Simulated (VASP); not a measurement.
# Ni16Ge16H (a cell with a defect) in VASP: notebook

Runs on Ni16Ge16H (a cell with a defect). Level: PBE. Tasks: single point.

All numbers are computed with VASP 6.6.1; they aren't measurements. Logs are shortened: lines on timing, memory, paths and dates and some standing lists are left out, and cuts for length are marked.

## Step 1: The cell of the first run

The cell holds a defect, 33 atoms: a = 8.683 Å, b = 8.683 Å, c = 8.683 Å, α = 103.19°, β = 132.69°, γ = 95.38°.

## Step 2: Single point, PBE

File INCAR:

```
PREC = Accurate
ENCUT = 520
EDIFF = 1E-7
ISMEAR = 1
SIGMA = 0.1
LREAL = Auto
LASPH = True
NELM = 60
ALGO = Normal
ISIF = 2
LWAVE = False
LCHARG = False
GGA = PE
NBANDS = 214
LUSENCCL = False
```

File KPOINTS:

```
Automatic mesh
0
Gamma
  3 2 3
```

File POSCAR:

```
Ni16Ge16H
1.0
   -5.3940674200      3.4839932600      5.8446087900
    5.3940674200     -3.4839932600      5.8446087900
    5.3940674200      3.4839932600     -5.8446087900
Ni Ge H
16 16 1
Direct
    0.4666133110      0.1027117668      0.8773198581
    0.4659332114      0.6004291587      0.3698818790
    0.9650289452      0.1001912162      0.3765538803
    0.9664933597      0.6022332437      0.8764515265
    0.0278157869      0.4056941824      0.1226296238
    0.0296060821      0.9058223641      0.6240981134
    0.5193650150      0.4124392492      0.6150480763
    0.5262374918      0.9053891231      0.1201198443
    0.0241437017      0.4105417906      0.6279045837
    0.0334275713      0.9180911483      0.1332189545
    0.5273468466      0.4119240459      0.1272969570
    0.5287663674      0.9153395424      0.6286189934
    0.4678838930      0.0967093318      0.3739144232
    0.4685149996      0.5962166527      0.8715033216
    0.9642746648      0.0963799487      0.8700902764
    0.9672752400      0.5948671565      0.3699524227
    0.1573943192      0.3881713065      0.4680974809
    0.1667329408      0.8938207876      0.9702272379
    0.6640596458      0.3931178368      0.9667445693
    0.6668329988      0.8941780836      0.4691773551
    0.3292933436      0.1172042743      0.5318383171
    0.3266398100      0.6153061076      0.0249252593
    0.8282345851      0.1158878951      0.0307041161
    0.8314592582      0.6150513698      0.5307858648
    0.3275610350      0.2989225847      0.2111613821
    0.3290695825      0.8050828011      0.7182390030
    0.8257920786      0.3058836335      0.7194535966
    0.8276527753      0.8047964669      0.2231220664
    0.1644457934      0.2022843762      0.7787214742
    0.1608579595      0.7061355598      0.2762988939
    0.6647609164      0.2018157881      0.2793341493
    0.6784671103      0.7127997619      0.7953458919
    0.3920796233      0.5656201738      0.4785910833
```

Potentials or basis: VASP PAW PBE potentials, release 64 (Ni, Ge_d, H).

Run with:

```console
$ cat potpaw_PBE.64/Ni/POTCAR potpaw_PBE.64/Ge_d/POTCAR potpaw_PBE.64/H/POTCAR > POTCAR
$ mpirun -np 1 vasp_std > vasp.out
```

OUTCAR:

```text
PREC = Accurate
   ENCUT = 520
   EDIFF = 1E-7
   ISMEAR = 1
   LREAL = Auto
   LASPH = True
   NELM = 60
   ISIF = 2
   GGA = PE

 ion  position               nearest neighbor table
   1  0.467  0.103  0.877-  26 2.36  21 2.41  23 2.42  29 2.47  31 2.47  19 2.53  11 2.78  12 2.78
                             6 2.81   8 2.83
   2  0.466  0.600  0.370-  33 1.52  25 2.39  22 2.40  24 2.42  30 2.53  20 2.53  32 2.60  11 2.74
                             7 2.79   5 2.83  12 2.84
   3  0.965  0.100  0.377-  28 2.34  23 2.41  21 2.43  31 2.46  29 2.47  17 2.49  10 2.77   9 2.80
                             8 2.81   6 2.83
   4  0.966  0.602  0.876-  27 2.35  24 2.41  22 2.42  32 2.46  30 2.46  18 2.53   9 2.77  10 2.83
                             5 2.84   7 2.84
   5  0.028  0.406  0.123-  30 2.38  19 2.43  17 2.44  27 2.47  25 2.51  23 2.52  16 2.77  15 2.78
                             2 2.83   4 2.84
   6  0.030  0.906  0.624-  29 2.35  18 2.40  20 2.42  28 2.45  26 2.46  24 2.52  15 2.80  16 2.80
                             1 2.81   3 2.83
   7  0.519  0.412  0.615-  33 1.90  32 2.39  17 2.42  19 2.45  25 2.50  27 2.52  21 2.56  14 2.75
                             2 2.79  13 2.83   4 2.84
   8  0.526  0.905  0.120-  31 2.35  18 2.41  20 2.41  28 2.45  26 2.47  22 2.51  14 2.78  13 2.81
                             3 2.81   1 2.83
   9  0.024  0.411  0.628-  17 2.32  29 2.41  31 2.41  24 2.45  22 2.45  27 2.51   4 2.77   3 2.80
[... 43 lines left out ...]
  31  0.665  0.202  0.279-   8 2.35   9 2.41  11 2.42   3 2.46   1 2.47  13 2.53  25 2.82  27 2.88

  32  0.678  0.713  0.795-  10 2.37   7 2.39  12 2.43   4 2.46  14 2.53   2 2.60  28 2.84  26 2.87

  33  0.392  0.566  0.479-   2 1.52   7 1.90

  LATTYP: Found a body centered orthorhombic cell.
 ALAT       =     6.9679865200
 B/A-ratio  =     1.5482427828
 C/A-ratio  =     1.6775603033

  Lattice vectors:

 A1 = (   5.3940674200,   3.4839932600,   5.8446087900)
 A2 = (  -5.3940674200,  -3.4839932600,   5.8446087900)
 A3 = (   5.3940674200,  -3.4839932600,  -5.8446087900)

Analysis of symmetry for initial positions (statically):
=====================================================================
 Subroutine PRICEL returns:
 Original cell was already a primitive cell.

 Routine SETGRP: Setting up the symmetry group for a
 body centered orthorhombic supercell.

 Subroutine GETGRP returns: Found  1 space group operations
 (whereof  1 operations were pure point group operations)
 out of a pool of  8 trial point group operations.

The static configuration has the point symmetry C_1 .

Analysis of symmetry for dynamics (positions and initial velocities):
=====================================================================
 Subroutine PRICEL returns:
 Original cell was already a primitive cell.

 Routine SETGRP: Setting up the symmetry group for a
 body centered orthorhombic supercell.

 Subroutine GETGRP returns: Found  1 space group operations
 (whereof  1 operations were pure point group operations)
 out of a pool of  8 trial point group operations.

The dynamic configuration has the point symmetry C_1 .

 Subroutine INISYM returns: Found  1 space group operations
 (whereof  1 operations are pure point group operations),
 and found     1 'primitive' translations

----------------------------------------------------------------------------------------

                                     Primitive cell

  volume of cell :     439.3485

  direct lattice vectors                    reciprocal lattice vectors
    -5.394067420  3.483993260  5.844608790     0.000000000  0.143513481  0.085548925
     5.394067420 -3.483993260  5.844608790     0.092694429  0.000000000  0.085548925
     5.394067420  3.483993260 -5.844608790     0.092694429  0.143513481  0.000000000

  length of vectors
     8.682950206  8.682950206  8.682950206     0.167077041  0.126138320  0.170846060

  position of ions in fractional coordinates (direct lattice)
     0.466613311  0.102711767  0.877319858
[... 97 lines left out ...]
|           W    W  A    A  R    R  N    N  II  N    N   GGGG   !!!           |
|                                                                             |
|     Your reciprocal lattice and k-lattice belong to different lattice       |
|     classes:                                                                |
|                                                                             |
|        The reciprocal lattice is face-centered orthorhombic,                |
|        whereas your k-lattice is triclinic.                                 |
|                                                                             |
|     Results are often still useful ...                                      |
|                                                                             |
 -----------------------------------------------------------------------------

 WARNING: IBZKPT: internal override: KBLOWUP is changed to .FALSE.
      ... skipping the blow-up phase ...

 Subroutine IBZKPT returns following result:
 ===========================================

 Found     10 irreducible k-points:

 Following reciprocal coordinates:
            Coordinates               Weight
  0.000000  0.000000  0.000000      1.000000
  0.333333  0.000000  0.000000      2.000000
  0.000000  0.500000  0.000000      1.000000
  0.333333  0.500000  0.000000      2.000000
  0.000000  0.000000  0.333333      2.000000
  0.333333  0.000000  0.333333      2.000000
 -0.333333  0.000000  0.333333      2.000000
  0.000000  0.500000  0.333333      2.000000
  0.333333  0.500000  0.333333      2.000000
 -0.333333  0.500000  0.333333      2.000000
   k-points           NKPTS =     10   k-points in BZ     NKDIM =     10   number of bands    NBANDS=    214
   number of dos      NEDOS =    301   number of ions     NIONS =     33
   total plane-waves  NPLWV = 343000
   dimension x,y,z NGX =    70 NGY =   70 NGZ =   70
   dimension x,y,z NGXF=   140 NGYF=  140 NGZF=  140
   ions per type =              16  16   1
   NGX,Y,Z   is equivalent  to a cutoff of  13.40, 13.40, 13.40 a.u.
   NGXF,Y,Z  is equivalent  to a cutoff of  26.80, 26.80, 26.80 a.u.
 SYSTEM =  unknown system
   PREC   = accura    normal or accurate (medium, high low for compatibility)
   ISTART =      0    job   : 0-new  1-cont  2-samecut
   ICHARG =      2    charge: 1-file 2-atom 10-const
   ISPIN  =      1    spin polarized calculation?
   LNONCOLLINEAR =      F non collinear calculations
   LSORBIT =      F    spin-orbit coupling
   LASPH  =      T    aspherical Exc in radial PAW
   ENCUT  =  520.0 eV  38.22 Ry    6.18 a.u.  16.14 16.14 16.14*2*pi/ulx,y,z
   NELM   =     60;   NELMIN=  2; NELMDL= -5     # of ELM steps
   EDIFF  = 0.1E-06   stopping-criterion for ELM
   LREAL  =      T    real-space projection
   EDIFFG = 0.1E-05   stopping-criterion for IOM
   NSW    =      0    number of steps for IOM
   IBRION =     -1    ionic relax: 0-MD 1-quasi-New 2-CG
   NFREE  =      0    steps in history (QN), initial steepest desc. (CG)
   ISIF   =      2    stress and relaxation
   ISYM   =      2    0-nonsym 1-usesym 2-fastsym
   POTIM  = 0.5000    time-step for ionic-motion
   TEBEG  =    0.0;   TEEND  =   0.0 temperature during run
   PSTRESS=    0.0 pullay stress
   NELECT =     385.0000    total number of electrons
   NUPDOWN=      -1.0000    fix difference up-down
   EMIN   =  10.00;   EMAX   =-10.00  energy-range for DOS
   EFERMI =   0.00;   METHOD = LEGACY
   ISMEAR =     1;   SIGMA  =   0.10  broadening in eV -4-tet -1-fermi 0-gaus
   EFERMI_NEDOS =   21; number of points for ismear=-14 and -15
   IALGO  =     38    algorithm
   IMIX   =      4    mixing-type and parameters
     AMIX     =   0.40;   BMIX     =  1.00
     AMIX_MAG =   1.60;   BMIX_MAG =  1.00
  volume/ion in A,a.u.               =      13.31        89.84
  Fermi-wavevector in a.u.,A,eV,Ry     =   1.566602  2.960449 33.391991  2.454242
  Thomas-Fermi vector in A             =   2.668906
   LORBIT       =      0    0 simple, 1 ext, 2 COOP (PROOUT), +10 PAW based schemes
   GGA     = PE    functional components
   LHFCALC =     F    Hartree Fock is set to
   AEXX    =    0.0000 exact exchange contribution
   IVDW    =     0    specifies the selected vdW correction
   LEPSILON=     F    determine dielectric tensor
   LRPA    =     F    only Hartree local field effects (RPA)
 non-spin polarized calculation
 Methfessel and Paxton  Order N= 1 SIGMA  =   0.10
  energy-cutoff  :      520.00
  volume of cell :      439.35
 maximum number of plane-waves:     11847
 NGX is ok and might be reduce to    70

 number of electron     385.0000008 magnetization

 Free energy of the ion-electron system (eV)
  ---------------------------------------------------
  ext. energy  EPLUGINS =         0.00000000
  ---------------------------------------------------
  free energy    TOTEN  =      -171.96087266 eV

  energy without entropy =     -171.96395289  energy(sigma->0) =     -171.96189940

 E-fermi :   8.7786     XC(G=0): -12.4268

 val. band max:        8.7590723851   @ k =   0.3333   0.0000   0.0000
 cond. band min:       8.7896407852   @ k =   0.0000   0.5000   0.0000
 fundamental gap:      0.0305684001
 Fermi energy:         8.7786066811

 k-point     1 :       0.0000    0.0000    0.0000
  band No.  band energies     occupation
      1     -16.1092      2.00000
      2     -16.1041      2.00000
      3     -16.0689      2.00000
      4     -16.0569      2.00000
      5     -16.0537      2.00000
      6     -16.0518      2.00000
[... 2059 lines left out ...]
    203      10.6968     -0.00000
    204      10.7475     -0.00000
 [bands above 204 left out]

------------------------ aborting loop because EDIFF is reached ----------------------------------------

  FORCE on cell =-STRESS in cart. coord.  units (eV):
  Direction    XX          YY          ZZ          XY          YZ          ZX
  --------------------------------------------------------------------------------------
  -------------------------------------------------------------------------------------
  Total        5.4643130      3.7998403      2.6771511      0.7176427     -0.6836953     -0.1578774
  in kB       19.9267759     13.8569232      9.7627992      2.6170362     -2.4932400     -0.5757332
  external PRESSURE =      14.5154995 kB  Pullay stress =       0.0000000 kB

 VOLUME and BASIS-vectors are now :
 -----------------------------------------------------------------------------
  energy-cutoff  :      520.00
  volume of cell :      439.35
      direct lattice vectors                 reciprocal lattice vectors
    -5.394067420  3.483993260  5.844608790     0.000000000  0.143513481  0.085548925
     5.394067420 -3.483993260  5.844608790     0.092694429  0.000000000  0.085548925
     5.394067420  3.483993260 -5.844608790     0.092694429  0.143513481  0.000000000

 POSITION                                       TOTAL-FORCE (eV/Angst)
 -----------------------------------------------------------------------------------
      2.76941      4.32441     -1.80011         0.014813     -0.005602      0.019320
      2.72065      0.82008      4.07066         0.026405     -0.034958      0.075181
     -2.63384      4.32500      4.02498         0.011641     -0.008457      0.002202
      2.76280      4.32263      4.04608         0.031845     -0.002153      0.012861
      2.69977     -0.88929      1.81697         0.015397      0.005351      0.021618
      8.09280     -0.87838      1.81960        -0.005814     -0.012445      0.007351
[... 25 lines left out ...]
      4.47534      2.65136      3.48292         0.028086     -0.015866      0.058090
      3.51764      1.06279      2.80020        -0.313075      0.224496     -0.594589
 -----------------------------------------------------------------------------------
    total drift:                               -0.001725      0.000150      0.002524

  FREE ENERGIE OF THE ION-ELECTRON SYSTEM (eV)
  ---------------------------------------------------
  free  energy   TOTEN  =      -171.9608726622 eV

  energy  without entropy=     -171.9639528869  energy(sigma->0) =     -171.96189940
```

Run time: 12 min. Hardware: 1 × NVIDIA H100 80GB with 1 thread of AMD EPYC 7R13 (Zen 3), shared host; peak memory 1.9 GiB.

What came out:

```
Free energy            : -171.9609 eV
Pressure               : 1.5 GPa
Largest force          : 0.708 eV/Å
Band gap on the k mesh : zero (an odd number of electrons rules out a gap without spin polarisation)
```

Forces in eV/Å, atoms in the order of the input:
```
Ni   0.015 -0.006  0.019
Ni   0.026 -0.035  0.075
Ni   0.012 -0.008  0.002
Ni   0.032 -0.002  0.013
Ni   0.015  0.005  0.022
Ni  -0.006 -0.012  0.007
Ni   0.021 -0.040  0.025
Ni  -0.013  0.003  0.016
Ni   0.032 -0.008 -0.004
Ni   0.021  0.014  0.016
Ni   0.019 -0.013  0.015
Ni  -0.008 -0.023  0.004
Ni   0.009 -0.008  0.018
Ni   0.001 -0.007  0.017
Ni   0.001 -0.011  0.019
Ni  -0.003 -0.006  0.017
Ge   0.018 -0.015 -0.023
Ge   0.012 -0.005  0.021
Ge   0.012 -0.012  0.034
Ge   0.010 -0.016 -0.007
Ge   0.013 -0.001  0.018
Ge   0.013 -0.006  0.008
Ge  -0.002 -0.013  0.011
Ge   0.011 -0.012  0.000
Ge  -0.011 -0.013  0.036
Ge   0.002 -0.014  0.022
Ge   0.028 -0.013  0.007
Ge  -0.017  0.005  0.021
Ge   0.005 -0.010  0.016
Ge   0.009  0.081  0.077
Ge   0.008 -0.008  0.014
Ge   0.028 -0.016  0.058
H   -0.313  0.224 -0.595
```

Stress tensor (GPa, compression positive):
```
 1.99  0.26 -0.06
 0.26  1.39 -0.25
-0.06 -0.25  0.98
```

Caveat: the k points lie up to 0.40 Å⁻¹ apart, too coarse for converged energies and pressures of a metal; an odd number of electrons without spin polarisation forces a metal; a magnetic or distorted state may lie lower.

## Step 3: Single point, PBE

File INCAR:

```
PREC = Accurate ; ENCUT = 520
EDIFF = 1E-6 ; ISMEAR = 1
SIGMA = 0.1 ; LREAL = Auto
LASPH = True ; NELM = 80
ALGO = Normal ; ISIF = 2
LWAVE = False ; LCHARG = False
GGA = PE ; NBANDS = 214
LUSENCCL = False
```

File KPOINTS:

```
regular mesh
0
Gamma
  3 2 3
```

File POSCAR:

```
Ni16Ge16H
1.0
   -5.3940674200      3.4839932600      5.8446087900
    5.3940674200     -3.4839932600      5.8446087900
    5.3940674200      3.4839932600     -5.8446087900
Ni Ge H
16 16 1
Direct
    0.4640801500      0.1005585702      0.8751527452
    0.4700824414      0.5923015058      0.3699425631
    0.9657857410      0.1019918547      0.3769306724
    0.9644686950      0.5984213808      0.8706485340
    0.0244844853      0.4012285910      0.1177105965
    0.0306563742      0.9060667594      0.6241377981
    0.5257223238      0.4034233452      0.6190486095
    0.5227072794      0.9056400180      0.1184445690
    0.0257784545      0.4099741357      0.6246126217
    0.0256449370      0.9155344861      0.1256949020
    0.5261390505      0.4097806903      0.1255132328
    0.5314614607      0.9186666715      0.6338144709
    0.4661565045      0.0928848191      0.3708032328
    0.4663808330      0.5949848665      0.8695230903
    0.9641928074      0.0941677351      0.8698433912
    0.9654357238      0.5943375906      0.3689216681
    0.1650172663      0.3922065549      0.4677230490
    0.1635527132      0.8916678749      0.9678019056
    0.6611952176      0.3888610432      0.9649150618
    0.6703611041      0.8955418649      0.4696071809
    0.3258899215      0.1143667479      0.5277667181
    0.3267472824      0.6131875372      0.0263335518
    0.8281677726      0.1162809208      0.0318493746
    0.8309316525      0.6149346545      0.5289493341
    0.3251801683      0.2983312003      0.2157401925
    0.3270155542      0.8037955694      0.7187779001
    0.8266154967      0.3022659028      0.7162274329
    0.8219403180      0.8064356609      0.2212214036
    0.1648906233      0.2025504236      0.7792728883
    0.1260330020      0.6956503268      0.2506692336
    0.6642482533      0.2019382607      0.2781610151
    0.6716063375      0.7003921022      0.7887433199
    0.4198351570      0.7264226382      0.4724181694
```

Potentials or basis: VASP PAW PBE potentials, release 64 (Ni, Ge_d, H).

Run with:

```console
$ cat potpaw_PBE.64/Ni/POTCAR potpaw_PBE.64/Ge_d/POTCAR potpaw_PBE.64/H/POTCAR > POTCAR
$ mpirun -np 1 vasp_std > vasp.out
```

Wall time 11 min (1 × NVIDIA H100 80GB with 1 thread of AMD EPYC 7R13 (Zen 3), shared host); peak memory 1.9 GiB.

Results (log left out):

- Free energy: -171.8883 eV
- Pressure: 2.1 GPa
- Largest force: 0.149 eV/Å
- Band gap on the k mesh: zero (an odd number of electrons rules out a gap without spin polarisation)

Forces in eV/Å, atoms in the order of the input:
```
Ni   0.016 -0.002  0.007
Ni  -0.028  0.006  0.000
Ni   0.011 -0.002  0.005
Ni   0.006 -0.009  0.009
Ni  -0.011 -0.001  0.003
Ni  -0.007 -0.008  0.000
Ni  -0.008 -0.006  0.004
Ni  -0.011 -0.002 -0.001
Ni   0.011 -0.001  0.004
Ni   0.013 -0.001  0.010
Ni   0.002 -0.003 -0.002
Ni   0.039 -0.001  0.025
Ni  -0.012  0.005 -0.001
Ni  -0.007 -0.007  0.009
Ni  -0.008 -0.008  0.001
Ni  -0.009  0.002  0.008
Ge  -0.003 -0.002  0.010
Ge   0.002 -0.002  0.010
Ge   0.002 -0.003  0.006
Ge   0.005 -0.009 -0.009
Ge  -0.001  0.002  0.001
Ge  -0.001  0.003 -0.003
Ge  -0.001 -0.005  0.000
Ge  -0.005 -0.004  0.002
Ge  -0.001 -0.002  0.000
Ge   0.007 -0.004  0.006
Ge  -0.002 -0.002  0.000
Ge   0.003 -0.001  0.002
Ge   0.002 -0.002  0.003
Ge  -0.006  0.005  0.014
Ge   0.001 -0.002  0.003
Ge   0.005 -0.006  0.006
H   -0.002  0.071 -0.131
```

Stress tensor (GPa, compression positive):
```
 2.75 -0.25 -0.08
-0.25  2.30 -0.27
-0.08 -0.27  1.20
```

Levels at points of the mesh, in eV from the Fermi level:
```csv
k point,band 188,band 189,band 190,band 191,band 192,band 193,band 194,band 195,band 196,band 197
"(0.00, 0.00, 0.00)",-1.08,-1.02,-0.98,0.06,0.11,0.13,0.15,0.20,0.25,0.40
"(0.00, 0.50, 0.00)",-1.42,-0.79,-0.62,-0.08,0.02,0.07,0.08,0.29,0.30,0.45
```

Caveat: the k points lie up to 0.40 Å⁻¹ apart, too coarse for converged energies and pressures of a metal; an odd number of electrons without spin polarisation forces a metal; a magnetic or distorted state may lie lower.

[end of part 1 of 2]

The gap in the log of VASP goes by the Fermi energy; the results here count the filled bands.